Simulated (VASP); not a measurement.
# Sn3GeO4 (P4mm) in VASP: a series of runs, part 2 of 2

VASP 6.6.1. The steps go on from the part before.

### 4 Relaxation of shape and atoms at fixed volume, PBE (19.76 Å³/atom)

This run uses another cell than the first one, of 19.76 Å³/atom.

File INCAR:

```
  ALGO = Normal
  EDIFF = 1E-7
  EDIFFG = -0.01
  ENCUT = 600
  GGA = PE
  GGA_COMPAT = False
  IBRION = 2
  ISIF = 4
  ISMEAR = 0
  LASPH = True
  LCHARG = False
  LREAL = False
  LWAVE = False
  NELM = 120
  NELMIN = 4
  NSW = 50
  PREC = Accurate
  SIGMA = 0.02
```

File KPOINTS:

```
k-points
0
Gamma
  8 8 4
```

File POSCAR:

```
Sn3GeO4
1.0
    3.8745992311      0.0000000000      0.0000000000
    0.0000000000      3.8745992311      0.0000000000
    0.0000000000      0.0000000000     10.5307449886
Sn Ge O
3 1 4
Direct
    0.5000000000      0.5000000000      0.1194682338
    0.5000000000      0.5000000000      0.6025632428
    0.0000000000      0.0000000000      0.8924255454
    0.0000000000      0.0000000000      0.3955131006
    0.0000000000      0.5000000000      0.0057012495
    0.0000000000      0.5000000000      0.4893131893
    0.5000000000      0.0000000000      0.0057012495
    0.5000000000      0.0000000000      0.4893131893
```

Potentials or basis: VASP PAW PBE potentials, release 64 (Sn_d, Ge_d, O).

Started as:

```console
$ cat potpaw_PBE.64/Sn_d/POTCAR potpaw_PBE.64/Ge_d/POTCAR potpaw_PBE.64/O/POTCAR > POTCAR
$ mpirun -np 1 vasp_std > vasp.out
```

OUTCAR:

```text
EDIFF = 1E-7
   EDIFFG = -0.01
   ENCUT = 600
   GGA = PE
   IBRION = 2
   ISIF = 4
   ISMEAR = 0
   LASPH = True
   LREAL = False
   NELM = 120
   NELMIN = 4
   NSW = 50
   PREC = Accurate

 ion  position               nearest neighbor table
   1  0.500  0.500  0.119-   5 2.28   7 2.28   7 2.28   5 2.28   3 3.64   3 3.64   3 3.64   3 3.64

   2  0.500  0.500  0.603-   6 2.27   8 2.27   8 2.27   6 2.27
   3  0.000  0.000  0.892-   5 2.28   7 2.28   5 2.28   7 2.28   1 3.64   1 3.64   1 3.64   1 3.64

   4  0.000  0.000  0.396-   6 2.17   8 2.17   6 2.17   8 2.17
   5  0.000  0.500  0.006-   3 2.28   3 2.28   1 2.28   1 2.28
   6  0.000  0.500  0.489-   4 2.17   4 2.17   2 2.27   2 2.27
   7  0.500  0.000  0.006-   3 2.28   3 2.28   1 2.28   1 2.28
   8  0.500  0.000  0.489-   4 2.17   4 2.17   2 2.27   2 2.27

  LATTYP: Found a simple tetragonal cell.
 ALAT       =     3.8745992311
 C/A-ratio  =     2.7178927059

[... 536 lines left out ...]
  free energy    TOTEN  =       -45.56191836 eV

  energy without entropy =      -45.56191836  energy(sigma->0) =      -45.56191836

 E-fermi :   4.7309     XC(G=0):  -9.3743

 val. band max:        4.5747017762   @ k =   0.1250   0.1250   0.0000
 cond. band min:       5.9689665489   @ k =   0.5000   0.5000   0.0000
 fundamental gap:      1.3942647728
 Fermi energy:         4.7308545625

 k-point     1 :       0.0000    0.0000    0.0000
  band No.  band energies     occupation
      1     -19.9095      2.00000
      2     -19.8549      2.00000
      3     -19.8458      2.00000
      4     -19.8458      2.00000
      5     -19.8345      2.00000
      6     -16.7627      2.00000
[... 1213 lines left out ...]
     47      10.1255      0.00000
     48      10.3363      0.00000

 [... further k-points ...]

------------------------ aborting loop because EDIFF is reached ----------------------------------------

  FORCE on cell =-STRESS in cart. coord.  units (eV):
  Direction    XX          YY          ZZ          XY          YZ          ZX
  --------------------------------------------------------------------------------------
  -------------------------------------------------------------------------------------
  Total       -1.1387087     -1.1387087     -1.1373230      0.0000000      0.0000000     -0.0000000
  in kB      -11.5401259    -11.5401259    -11.5260827      0.0000000      0.0000000     -0.0000000
  external PRESSURE =     -11.5354448 kB  Pullay stress =       0.0000000 kB
[... 23 lines left out ...]
  FREE ENERGIE OF THE ION-ELECTRON SYSTEM (eV)
  ---------------------------------------------------
  free  energy   TOTEN  =       -45.5619183637 eV

  energy  without entropy=      -45.5619183637  energy(sigma->0) =      -45.56191836

 reached required accuracy - stopping structural energy minimisation
```

CONTCAR:

```text
Sn3GeO4
   1.00000000000000
     3.8304446328730064    0.0000000000000000   -0.0000000000000000
     0.0000000000000000    3.8304446328730064    0.0000000000000000
    -0.0000000000000000    0.0000000000000000   10.7749259337709127
  Sn              Ge              O
     3     1     4
Direct
     0.5000000000000000    0.5000000000000000    0.1159320733763170
     0.5000000000000000    0.5000000000000000    0.5993758025925713
     0.0000000000000000    1.0000000000000000    0.8958697304705412
     0.0000000000000000    1.0000000000000000    0.3983629517521958
     0.0000000000000000    0.5000000000000000    0.0057181373129354
     0.0000000000000000    0.5000000000000000    0.4895110836912515
     0.5000000000000000    0.0000000000000000    0.0057181373129354
     0.5000000000000000    0.0000000000000000    0.4895110836912515

  0.00000000E+00  0.00000000E+00  0.00000000E+00
  0.00000000E+00  0.00000000E+00  0.00000000E+00
  0.00000000E+00  0.00000000E+00  0.00000000E+00
  0.00000000E+00  0.00000000E+00  0.00000000E+00
  0.00000000E+00  0.00000000E+00  0.00000000E+00
  0.00000000E+00  0.00000000E+00  0.00000000E+00
  0.00000000E+00  0.00000000E+00  0.00000000E+00
  0.00000000E+00  0.00000000E+00  0.00000000E+00
```

Run time: 39 min. Hardware: 1 thread of Intel Xeon Platinum 8259CL at 2.50GHz (Skylake/Cascade Lake), shared host; peak memory 0.53 GiB.

Results:

```yaml
Free_energy: -45.5619 eV
Energy_gained_by_relaxing: 4.7 meV/atom
Ionic_steps: 9
Pressure_after_relaxing: -1.2 GPa
Largest_force_after_relaxing: 0.005 eV/Å
Band_gap_on_the_k_mesh: 1.39 eV (least direct gap 1.68 eV)
```

Forces in eV/Å, atoms in the order of the input:
```
Sn   0.000  0.000  0.005
Sn   0.000  0.000 -0.005
Sn   0.000  0.000 -0.001
Ge   0.000  0.000  0.001
O    0.000  0.000  0.001
O    0.000  0.000 -0.001
O    0.000  0.000  0.001
O    0.000  0.000 -0.001
```

Step by step:
| step | energy change (eV) | largest force (eV/Å) | pressure (GPa) | volume (Å³) |
| --- | --- | --- | --- | --- |
| 1 | 0.0000 | 0.4255 | -3.39 | 158.09 |
| 2 | -0.0233 | 0.1280 | -2.35 | 158.09 |
| 3 | -0.0269 | 0.0945 | -1.76 | 158.09 |
| 4 | -0.0336 | 0.0412 | -1.53 | 158.09 |
| 5 | -0.0341 | 0.1862 | -0.92 | 158.09 |
| 6 | -0.0370 | 0.1076 | -1.22 | 158.09 |
| 7 | -0.0378 | 0.0465 | -1.14 | 158.09 |
| 8 | -0.0379 | 0.0286 | -1.16 | 158.09 |
| 9 | -0.0379 | 0.0053 | -1.15 | 158.09 |

Final structure:
```
Sn Ge O
1.0
     3.83044    0.00000    0.00000
     0.00000    3.83044    0.00000
     0.00000    0.00000   10.77493
Sn Ge O
3 1 4
Direct
  0.50000 0.50000 0.11593
  0.50000 0.50000 0.59938
  0.00000 0.00000 0.89587
  0.00000 0.00000 0.39836
  0.00000 0.50000 0.00572
  0.00000 0.50000 0.48951
  0.50000 0.00000 0.00572
  0.50000 0.00000 0.48951
```

Levels at points of the mesh, in eV from the valence-band top:
```
           k point  band 37  band 38  band 39  band 40  band 41  band 42  band 43  band 44
(0.00, 0.00, 0.00)    -2.39    -2.39    -1.45    -0.09     1.59     2.29     3.67     4.11
(0.50, 0.00, 0.00)    -1.74    -1.71    -1.17    -1.11     2.48     2.69     2.84     3.59
(0.50, 0.50, 0.00)    -1.74    -1.73    -1.49    -1.33     1.39     1.39     3.38     3.38
(0.00, 0.00, 0.50)    -2.39    -2.39    -0.87    -0.36     1.41     2.24     3.82     4.23
(0.50, 0.00, 0.50)    -1.49    -1.42    -1.41    -1.40     2.56     2.76     2.77     3.51
(0.50, 0.50, 0.50)    -1.74    -1.57    -1.56    -1.50     1.90     1.90     2.10     2.10
```

Caveat: spin-orbit coupling is left out, which moves the levels of the heavy elements.

### 5 Summary

| task | cell | cutoff (eV) | gap on the mesh (eV) | pressure (GPa) | largest force (eV/Å) |
| --- | --- | --- | --- | --- | --- |
| single point | a = 3.798, b = 3.798, c = 9.666 Å, 8 atoms, atomic positions A | 520 | 0.61 | 0.9 | 0.09 |
| single point | a = 3.811, b = 3.811, c = 9.898 Å, 8 atoms, atomic positions B | 520 | 0.80 | 0.2 | 0.08 |
| relaxation of shape and atoms at fixed volume | relaxed from a = 3.875, b = 3.875, c = 10.531 Å, 8 atoms, atomic positions C | 600 | 1.39 | -1.2 | 0.01 |

Alike in all rows: level PBE; potentials or basis VASP PAW PBE potentials, release 64 (Sn_d, Ge_d, O); no spin polarisation; k mesh 8 × 8 × 4; smearing gaussian 0.02 eV.

Caveats: spin-orbit coupling is left out, which moves the levels of the heavy elements.

Absolute energies hang on the potentials; compare differences alone.
